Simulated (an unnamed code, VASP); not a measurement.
One calculation of CuO, two programs

```
CELL_PARAMETERS angstrom
2.10911 -2.04871 0.16829
2.10911 2.04871 0.16829
-0.41095 0.00000 5.14026
ATOMIC_POSITIONS crystal
Cu 0.99425 0.49425 0.00185
Cu 0.49425 0.99425 0.50185
O 0.49435 0.49415 0.25185
O 0.49415 0.49435 0.75185
```

Alike in both runs: functional PBE; k mesh 8 × 8 × 4; occupations gaussian, width 0.1 eV; no spin polarisation.

The unnamed code relaxed the structure, and its values are those at the end. VASP's run is a single point on that final structure, the one shown.

|  | VASP | unnamed code |
| --- | --- | --- |
| version | VASP 6.6.1 | unnamed code |
| potentials or method | VASP PAW PBE potentials, release 64 (Cu_sv_GW, O) | scalar-relativistic, plane waves, PAW |
| plane-wave cutoff (eV) | 820 | 420 |
| valence electrons in the cell | 50 | 50 |

|  | VASP | unnamed code | unnamed code less VASP |
| --- | --- | --- | --- |
| gap on the k mesh at the Fermi level (eV) | none | none | - |
| pressure (GPa) | -0.5 | 0.1 | +0.65 |

A gap of «none» marks a metal or a gap that the smearing closes. The functional is the same, so the differences come from potentials, cutoffs and numerics.

How long it took:

- unnamed code: 122 s of wall time on 1 thread of an Arm Neoverse V1, started by `dft run input.yaml --threads 1 --pin off --max-ram 2560MiB --backend cpu --events-out ev --progress --plain --runs-dir out`.

Each time is that of a single run on a host shared with other jobs, which can slow it. The unnamed code's time covers its whole relaxation, of 12 steps. The unnamed code was a development build. These times show the scale of the cost.
